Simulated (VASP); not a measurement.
# V (Im-3m) in VASP: a series of runs

Runs on V. Level: r2SCAN. Tasks: single point.

Everything below comes from runs of VASP 6.6.1. Logs are shortened: lines on timing, memory, paths and dates and some standing lists are left out, and cuts for length are marked.

**1. The cell of the first run**

It takes space group Im-3m (No. 229, cubic). The conventional cell has a = 3.082 Å, b = 3.082 Å, c = 3.082 Å, α = 90.00°, β = 90.00°, γ = 90.00°. V (site symmetry m-3m) has 14 V at 2.67 to 3.08 Å within 3.5 Å.

**2. Single point, r2SCAN, collinear spin, ferromagnetic start**

POSCAR

```
V
1.0
   -1.5408577377      1.5408577377      1.5408577377
    1.5408577377     -1.5408577377      1.5408577377
    1.5408577377      1.5408577377     -1.5408577377
V
1
Direct
    0.0000000000      0.0000000000      0.0000000000
```

INCAR.step1

```
SYSTEM = V
  PREC = Accurate
  ENCUT = 550
  ISMEAR = -1
  SIGMA = 0.2
  LREAL = .FALSE.
  LASPH = .TRUE.
  NELM = 200
  ISPIN = 2
  MAGMOM = 1.5
  LMAXMIX = 4
  NBANDS = 16
  GGA = PE
  ALGO = Normal
  EDIFF = 1E-5
  LWAVE = .TRUE.
  LCHARG = .FALSE.
  GGA_COMPAT = .FALSE.
```

INCAR.step2

```
SYSTEM = V
  PREC = Accurate
  ENCUT = 550
  EDIFF = 1E-6
  ISMEAR = -1
  SIGMA = 0.2
  LREAL = .FALSE.
  LASPH = .TRUE.
  NELM = 200
  ALGO = Normal
  ISIF = 2
  LWAVE = .FALSE.
  LCHARG = .TRUE.
  ISPIN = 2
  MAGMOM = 1.5
  LORBIT = 11
  LMAXMIX = 4
  METAGGA = R2SCAN
  LMIXTAU = .TRUE.
  LELF = .TRUE.
  LVHAR = .TRUE.
  NBANDS = 16
  ISTART = 1
  GGA_COMPAT = .FALSE.
```

KPOINTS

```
regular mesh
0
G
  11 11 11
  0 0 0
```

Potentials or basis: VASP PAW PBE potentials, release 64 (V_sv).

The run is started by

```
$ cat potpaw_PBE.64/V_sv/POTCAR > POTCAR
$ cp INCAR.step1 INCAR
$ mpirun -np 1 vasp_std > vasp.out
$ cp INCAR.step2 INCAR
$ mpirun -np 1 vasp_std > vasp.out
```

OUTCAR:

```text
SYSTEM = V
   PREC = Accurate
   ENCUT = 550
   EDIFF = 1E-6
   ISMEAR = -1
   LREAL = .FALSE.
   LASPH = .TRUE.
   NELM = 200
   ISIF = 2
   ISPIN = 2
   LORBIT = 11
   METAGGA = R2SCAN
   ISTART = 1

 ion  position               nearest neighbor table
   1  0.000  0.000  0.000-

  LATTYP: Found a body centered cubic cell.
 ALAT       =     3.0817154754

  Lattice vectors:

 A1 = (  -1.5408577377,   1.5408577377,   1.5408577377)
 A2 = (   1.5408577377,  -1.5408577377,   1.5408577377)
 A3 = (   1.5408577377,   1.5408577377,  -1.5408577377)

Analysis of symmetry for initial positions (statically):
=====================================================================
 Subroutine PRICEL returns:
 Original cell was already a primitive cell.

 Routine SETGRP: Setting up the symmetry group for a
 body centered cubic supercell.

 Subroutine GETGRP returns: Found 48 space group operations
 (whereof 48 operations were pure point group operations)
 out of a pool of 48 trial point group operations.

The static configuration has the point symmetry O_h .

Analysis of symmetry for dynamics (positions and initial velocities):
=====================================================================
 Subroutine PRICEL returns:
 Original cell was already a primitive cell.

 Routine SETGRP: Setting up the symmetry group for a
 body centered cubic supercell.

 Subroutine GETGRP returns: Found 48 space group operations
 (whereof 48 operations were pure point group operations)
 out of a pool of 48 trial point group operations.

The dynamic configuration has the point symmetry O_h .

Analysis of structural, dynamic, and magnetic symmetry:
=====================================================================
 Subroutine PRICEL returns:
 Original cell was already a primitive cell.

 Routine SETGRP: Setting up the symmetry group for a
 body centered cubic supercell.

 Subroutine GETGRP returns: Found 48 space group operations
 (whereof 48 operations were pure point group operations)
 out of a pool of 48 trial point group operations.

The overall configuration has the point symmetry O_h .

 Subroutine INISYM returns: Found 48 space group operations
 (whereof 48 operations are pure point group operations),
 and found     1 'primitive' translations

----------------------------------------------------------------------------------------

                                     Primitive cell

  volume of cell :      14.6335

  direct lattice vectors                    reciprocal lattice vectors
    -1.540857738  1.540857738  1.540857738     0.000000000  0.324494590  0.324494590
     1.540857738 -1.540857738  1.540857738     0.324494590  0.000000000  0.324494590
     1.540857738  1.540857738 -1.540857738     0.324494590  0.324494590  0.000000000

  length of vectors
     2.668843889  2.668843889  2.668843889     0.458904650  0.458904650  0.458904650

  position of ions in fractional coordinates (direct lattice)
     0.000000000  0.000000000  0.000000000

  ion indices of the primitive-cell ions
   primitive index   ion index
                 1           1

----------------------------------------------------------------------------------------

 KPOINTS: regular mesh

Automatic generation of k-mesh.
 Grid dimensions read from file:
 generate k-points for:   11   11   11

 Generating k-lattice:

  Cartesian coordinates                     Fractional coordinates (reciprocal lattice)
     0.000000000  0.029499508  0.029499508     0.090909091  0.000000000  0.000000000
     0.029499508  0.000000000  0.029499508     0.000000000  0.090909091  0.000000000
     0.029499508  0.029499508  0.000000000     0.000000000  0.000000000  0.090909091

  Length of vectors
     0.041718605  0.041718605  0.041718605

  Shift w.r.t. Gamma in fractional coordinates (k-lattice)
     0.000000000  0.000000000  0.000000000

 Subroutine IBZKPT returns following result:
 ===========================================

 Found     56 irreducible k-points:

 Following reciprocal coordinates:
            Coordinates               Weight
  0.000000  0.000000  0.000000      1.000000
  0.090909  0.000000  0.000000     12.000000
  0.181818  0.000000  0.000000     12.000000
  0.272727  0.000000  0.000000     12.000000
  0.363636  0.000000  0.000000     12.000000
  0.454545  0.000000  0.000000     12.000000
[... 16 lines left out ...]
  0.272727  0.181818  0.090909     48.000000
  0.363636  0.181818  0.090909     24.000000
 [... further k-points ...]
   k-points           NKPTS =     56   k-points in BZ     NKDIM =     56   number of bands    NBANDS=     16
   number of dos      NEDOS =    301   number of ions     NIONS =      1
   total plane-waves  NPLWV =   8000
   dimension x,y,z NGX =    20 NGY =   20 NGZ =   20
   dimension x,y,z NGXF=    40 NGYF=   40 NGZF=   40
   ions per type =               1
   NGX,Y,Z   is equivalent  to a cutoff of  12.46, 12.46, 12.46 a.u.
   NGXF,Y,Z  is equivalent  to a cutoff of  24.92, 24.92, 24.92 a.u.
 SYSTEM =  V
   PREC   = accura    normal or accurate (medium, high low for compatibility)
   ISTART =      1    job   : 0-new  1-cont  2-samecut
   ICHARG =      0    charge: 1-file 2-atom 10-const
   ISPIN  =      2    spin polarized calculation?
   LNONCOLLINEAR =      F non collinear calculations
   LSORBIT =      F    spin-orbit coupling
   LASPH  =      T    aspherical Exc in radial PAW
   ENCUT  =  550.0 eV  40.42 Ry    6.36 a.u.   5.10  5.10  5.10*2*pi/ulx,y,z
   NELM   =    200;   NELMIN=  2; NELMDL=  0     # of ELM steps
   EDIFF  = 0.1E-05   stopping-criterion for ELM
   LREAL  =      F    real-space projection
   EDIFFG = 0.1E-04   stopping-criterion for IOM
   NSW    =      0    number of steps for IOM
   IBRION =     -1    ionic relax: 0-MD 1-quasi-New 2-CG
   NFREE  =      0    steps in history (QN), initial steepest desc. (CG)
   ISIF   =      2    stress and relaxation
   ISYM   =      2    0-nonsym 1-usesym 2-fastsym
   POTIM  = 0.5000    time-step for ionic-motion
   TEBEG  =    0.0;   TEEND  =   0.0 temperature during run
   PSTRESS=    0.0 pullay stress
   NELECT =      13.0000    total number of electrons
   NUPDOWN=      -1.0000    fix difference up-down
   EMIN   =  10.00;   EMAX   =-10.00  energy-range for DOS
   EFERMI =   0.00;   METHOD = LEGACY
   ISMEAR =    -1;   SIGMA  =   0.20  broadening in eV -4-tet -1-fermi 0-gaus
   EFERMI_NEDOS =   21; number of points for ismear=-14 and -15
   IALGO  =     38    algorithm
   IMIX   =      4    mixing-type and parameters
     AMIX     =   0.40;   BMIX     =  1.00
     AMIX_MAG =   1.60;   BMIX_MAG =  1.00
  volume/ion in A,a.u.               =      14.63        98.75
  Fermi-wavevector in a.u.,A,eV,Ry     =   1.573766  2.973986 33.698073  2.476738
  Thomas-Fermi vector in A             =   2.675001
   LORBIT       =     11    0 simple, 1 ext, 2 COOP (PROOUT), +10 PAW based schemes
   METAGGA = R2SCAN    functional components
   LHFCALC =     F    Hartree Fock is set to
   AEXX    =    0.0000 exact exchange contribution
   IVDW    =     0    specifies the selected vdW correction
   LEPSILON=     F    determine dielectric tensor
   LRPA    =     F    only Hartree local field effects (RPA)
 spin polarized calculation
  energy-cutoff  :      550.00
  volume of cell :       14.63
 maximum number of plane-waves:       444
   NGX = 11   NGY = 11   NGZ = 11

 number of electron      13.0000009 magnetization      -0.0003734

 Free energy of the ion-electron system (eV)
  ---------------------------------------------------
  ext. energy  EPLUGINS =         0.00000000
  ---------------------------------------------------
  free energy    TOTEN  =       -14.17356273 eV

  energy without entropy =      -13.96045241  energy(sigma->0) =      -14.06700757

 E-fermi :   8.7324     XC(G=0): -13.5688

 val. band max:        8.6621918685   @ k =   0.1818   0.0000   0.0000
 cond. band min:       8.7814234997   @ k =  -0.4545  -0.4545   0.1818
 fundamental gap:      0.1192316312
 Fermi energy:         8.7323703869

 spin component 1

 k-point     1 :       0.0000    0.0000    0.0000
  band No.  band energies     occupation
      1     -57.7517      1.00000
      2     -30.0227      1.00000
      3     -30.0227      1.00000
      4     -30.0227      1.00000
      5       1.7990      1.00000
      6       9.1280      0.12154
[... 8 lines left out ...]
     15      35.9896      0.00000
     16      39.7285      0.00000

 k-point     2 :       0.0909    0.0000    0.0000
  band No.  band energies     occupation
      1     -57.7401      1.00000
      2     -30.0820      1.00000
      3     -30.0410      1.00000
      4     -30.0230      1.00000
      5       2.1216      1.00000
      6       8.9974      0.20995
[... 8 lines left out ...]
     15      36.4971      0.00000
     16      37.2121      0.00000

 k-point     3 :       0.1818    0.0000    0.0000
  band No.  band energies     occupation
      1     -57.7086      1.00000
      2     -30.2392      1.00000
      3     -30.0897      1.00000
      4     -30.0239      1.00000
      5       3.0247      1.00000
      6       8.6622      0.58683
[... 8 lines left out ...]
     15      34.9181      0.00000
     16      35.2930      0.00000
[... 362 lines left out ...]
 k-point    23 :       0.2727    0.1818    0.0909
  band No.  band energies     occupation
      1     -57.6037      1.00000
      2     -30.6102      1.00000
      3     -30.2946      1.00000
      4     -30.1317      1.00000
      5       6.6156      0.99997
      6       7.5443      0.99738
[... 8 lines left out ...]
     15      38.1423      0.00000
     16      40.4791      0.00000

 k-point    24 :       0.3636    0.1818    0.0909
  band No.  band energies     occupation
      1     -57.5954      1.00000
      2     -30.6119      1.00000
      3     -30.3423      1.00000
      4     -30.1364      1.00000
      5       6.6625      0.99997
      6       7.4951      0.99795
[... 8 lines left out ...]
     15      38.1262      0.00000
     16      40.5401      0.00000

 [... further k-points ...]

 spin component 2

 k-point     1 :       0.0000    0.0000    0.0000
  band No.  band energies     occupation
      1     -57.7521      1.00000
      2     -30.0231      1.00000
      3     -30.0231      1.00000
      4     -30.0231      1.00000
      5       1.7988      1.00000
      6       9.1274      0.12185
[... 8 lines left out ...]
     15      35.9896      0.00000
     16      39.7280      0.00000

 k-point     2 :       0.0909    0.0000    0.0000
  band No.  band energies     occupation
      1     -57.7404      1.00000
      2     -30.0824      1.00000
      3     -30.0413      1.00000
      4     -30.0234      1.00000
      5       2.1214      1.00000
      6       8.9968      0.21043
[... 8 lines left out ...]
     15      36.4969      0.00000
     16      37.2116      0.00000

 k-point     3 :       0.1818    0.0000    0.0000
  band No.  band energies     occupation
      1     -57.7090      1.00000
      2     -30.2396      1.00000
      3     -30.0901      1.00000
      4     -30.0243      1.00000
      5       3.0245      1.00000
      6       8.6616      0.58753
[... 8 lines left out ...]
     15      34.9179      0.00000
     16      35.2927      0.00000
[... 362 lines left out ...]
 k-point    23 :       0.2727    0.1818    0.0909
  band No.  band energies     occupation
      1     -57.6041      1.00000
      2     -30.6106      1.00000
      3     -30.2950      1.00000
      4     -30.1321      1.00000
      5       6.6152      0.99997
      6       7.5439      0.99738
[... 8 lines left out ...]
     15      38.1421      0.00000
     16      40.4787      0.00000

 k-point    24 :       0.3636    0.1818    0.0909
  band No.  band energies     occupation
      1     -57.5957      1.00000
      2     -30.6123      1.00000
      3     -30.3427      1.00000
      4     -30.1368      1.00000
      5       6.6621      0.99997
      6       7.4946      0.99795
[... 8 lines left out ...]
     15      38.1259      0.00000
     16      40.5397      0.00000

 [... further k-points ...]

------------------------ aborting loop because EDIFF is reached ----------------------------------------

  FORCE on cell =-STRESS in cart. coord.  units (eV):
  Direction    XX          YY          ZZ          XY          YZ          ZX
  --------------------------------------------------------------------------------------
  -------------------------------------------------------------------------------------
  Total       -1.2831522     -1.2831522     -1.2831522      0.0000000     -0.0000000      0.0000000
  in kB     -140.4886136   -140.4886136   -140.4886136      0.0000000     -0.0000000      0.0000000
  external PRESSURE =    -140.4886136 kB  Pullay stress =       0.0000000 kB

 VOLUME and BASIS-vectors are now :
 -----------------------------------------------------------------------------
  energy-cutoff  :      550.00
  volume of cell :       14.63
      direct lattice vectors                 reciprocal lattice vectors
    -1.540857738  1.540857738  1.540857738     0.000000000  0.324494590  0.324494590
     1.540857738 -1.540857738  1.540857738     0.324494590  0.000000000  0.324494590
     1.540857738  1.540857738 -1.540857738     0.324494590  0.324494590  0.000000000

 POSITION                                       TOTAL-FORCE (eV/Angst)
 -----------------------------------------------------------------------------------
      0.00000      0.00000      0.00000         0.000000     -0.000000     -0.000000
 -----------------------------------------------------------------------------------
    total drift:                                0.000000      0.000000      0.000000

  FREE ENERGIE OF THE ION-ELECTRON SYSTEM (eV)
  ---------------------------------------------------
  free  energy   TOTEN  =       -14.1735627296 eV

  energy  without entropy=      -13.9604524075  energy(sigma->0) =      -14.06700757

 total charge

# of ion       s       p       d       tot
------------------------------------------
    1        2.315   6.210   2.962  11.486

 magnetization (x)

# of ion       s       p       d       tot
------------------------------------------
    1       -0.000  -0.000  -0.000  -0.000
```

It took 1.9 min on 1 thread of Intel Xeon (Emerald Rapids), shared host; peak memory 0.15 GiB.

Results:

| Item | Value |
| --- | --- |
| Free energy | -14.1736 eV |
| Pressure | -14.0 GPa |
| Net moment | 0.00 μB per cell |
| Valence electrons inside the program's atomic spheres | V 11.49 |

Caveat: the cell stands under tension; the moments typed at the start vanished in this run; the PAW data sets were made with another functional, which shifts forces and pressure a little.

**3. Single point, r2SCAN, collinear spin, ferromagnetic start**

This run uses another cell than the first one, of 13.15 Å³/atom.

POSCAR

```
V
1.0
   -1.4869840019      1.4869840019      1.4869840019
    1.4869840019     -1.4869840019      1.4869840019
    1.4869840019      1.4869840019     -1.4869840019
V
1
Direct
    0.0000000000      0.0000000000      0.0000000000
```

INCAR.step1

```
SYSTEM = V
PREC = Accurate
ENCUT = 550
ISMEAR = -1
SIGMA = 0.2
LREAL = .False.
LASPH = .True.
NELM = 200
ISPIN = 2
MAGMOM = 1.5
LMAXMIX = 4
NBANDS = 16
GGA = PE
ALGO = Normal
EDIFF = 1E-5
LWAVE = .True.
LCHARG = .False.
GGA_COMPAT = .False.
```

INCAR.step2

```
SYSTEM = V
PREC = Accurate
ENCUT = 550
EDIFF = 1E-6
ISMEAR = -1
SIGMA = 0.2
LREAL = .False.
LASPH = .True.
NELM = 200
ALGO = Normal
ISIF = 2
LWAVE = .False.
LCHARG = .True.
ISPIN = 2
MAGMOM = 1.5
LORBIT = 11
LMAXMIX = 4
METAGGA = R2SCAN
LMIXTAU = .True.
LELF = .True.
LVHAR = .True.
NBANDS = 16
ISTART = 1
GGA_COMPAT = .False.
```

KPOINTS

```
regular mesh
0
Gamma
  11 11 11
  0 0 0
```

Potentials or basis: VASP PAW PBE potentials, release 64 (V_sv).

The run is started by

```
$ cat potpaw_PBE.64/V_sv/POTCAR > POTCAR
$ cp INCAR.step1 INCAR
$ mpirun -np 1 vasp_std > vasp.out
$ cp INCAR.step2 INCAR
$ mpirun -np 1 vasp_std > vasp.out
```

It took 1.8 min on 1 thread of Intel Xeon 8481C, shared host; peak memory 0.15 GiB.

The run converged. Its results:

| Quantity | Value |
| --- | --- |
| Free energy | -14.2285 eV |
| Pressure | 3.6 GPa |
| Net moment | 0.00 μB per cell |
| Valence electrons inside the program's atomic spheres | V 11.67 |

Levels at points of the mesh, in eV from the Fermi level:
Spin up:
```csv
k point,band 2,band 3,band 4,band 5,band 6,band 7,band 8,band 9,band 10,band 11
"(0.00, 0.00, 0.00)",-38.44,-38.44,-38.44,-7.18,0.43,0.43,0.43,2.69,2.69,21.36
```
Spin down:
```csv
k point,band 3,band 4,band 5,band 6,band 7,band 8,band 9,band 10
"(0.00, 0.00, 0.00)",-38.44,-38.44,-7.18,0.43,0.43,0.43,2.69,2.69
```

Caveat: the cell stands under pressure; the moments typed at the start vanished in this run; the PAW data sets were made with another functional, which shifts forces and pressure a little.

**4. Single point, r2SCAN, collinear spin, ferromagnetic start**

This run uses another cell than the first one, of 13.52 Å³/atom.

POSCAR

```
V
1.0
   -1.5008172055      1.5008172055      1.5008172055
    1.5008172055     -1.5008172055      1.5008172055
    1.5008172055      1.5008172055     -1.5008172055
V
1
Direct
    0.0000000000      0.0000000000      0.0000000000
```

INCAR.step1

```
SYSTEM = V
PREC = Accurate ; ENCUT = 550
ISMEAR = -1 ; SIGMA = 0.2
LREAL = .FALSE. ; LASPH = .TRUE.
NELM = 200 ; ISPIN = 2
MAGMOM = 1.5 ; LMAXMIX = 4
NBANDS = 16 ; GGA = PE
ALGO = Normal ; EDIFF = 1E-5
LWAVE = .TRUE. ; LCHARG = .FALSE.
GGA_COMPAT = .FALSE.
```

INCAR.step2

```
SYSTEM = V
PREC = Accurate ; ENCUT = 550
EDIFF = 1E-6 ; ISMEAR = -1
SIGMA = 0.2 ; LREAL = .FALSE.
LASPH = .TRUE. ; NELM = 200
ALGO = Normal ; ISIF = 2
LWAVE = .FALSE. ; LCHARG = .FALSE.
ISPIN = 2 ; MAGMOM = 1.5
LORBIT = 11 ; LMAXMIX = 4
METAGGA = R2SCAN ; LMIXTAU = .TRUE.
NBANDS = 16 ; ISTART = 1
GGA_COMPAT = .FALSE.
```

KPOINTS

```
Automatic mesh
0
G
  11 11 11
  0 0 0
```

The run is started by

```
$ cat potpaw_PBE.64/V_sv/POTCAR > POTCAR
$ cp INCAR.step1 INCAR
$ mpirun -np 1 vasp_std > vasp.out
$ cp INCAR.step2 INCAR
$ mpirun -np 1 vasp_std > vasp.out
```

Wall time 81 s (1 thread of Intel Xeon 8481C, shared host); peak memory 0.15 GiB.

Results (log left out):

* Free energy: -14.2307 eV
* Pressure: -1.7 GPa
* Net moment: 0.00 μB per cell
* Valence electrons inside the program's atomic spheres: V 11.62

Levels at points of the mesh, in eV from the Fermi level:
Spin up:
```tsv
k point	band 3	band 4	band 5	band 6	band 7	band 8	band 9	band 10
(0.00, 0.00, 0.00)	-38.53	-38.53	-7.12	0.43	0.43	0.43	2.61	2.61
```
Spin down:
```csv
k point,band 3,band 4,band 5,band 6,band 7,band 8,band 9,band 10
"(0.00, 0.00, 0.00)",-38.53,-38.53,-7.12,0.43,0.43,0.43,2.61,2.61
```

Caveat: the moments typed at the start vanished in this run; the PAW data sets were made with another functional, which shifts forces and pressure a little.

**5. Overview**

| cell | gap on the mesh (eV) | pressure (GPa) | moment (μB) |
| --- | --- | --- | --- |
| a = 2.669 Å, angles 109.5°, 1 atom | none | -14.0 | 0.00 |
| a = 2.576 Å, angles 109.5°, 1 atom | none | 3.6 | 0.00 |
| a = 2.599 Å, angles 109.5°, 1 atom | none | -1.7 | 0.00 |

Alike in all rows: task single point; level r2SCAN; potentials or basis VASP PAW PBE potentials, release 64 (V_sv); spin collinear, ferromagnetic start; k mesh 11 × 11 × 11; cutoff (eV) 550; smearing fermi-dirac 0.2 eV.

Caveats: the moments typed at the start vanished in this run; the PAW data sets were made with another functional, which shifts forces and pressure a little; the cell stands under tension (at least some runs); the cell stands under pressure (at least some runs).

Total energies depend on the potentials used, so only differences within one code and one set of settings carry meaning.

The gap in the log of VASP goes by the Fermi energy; the results here count the filled bands.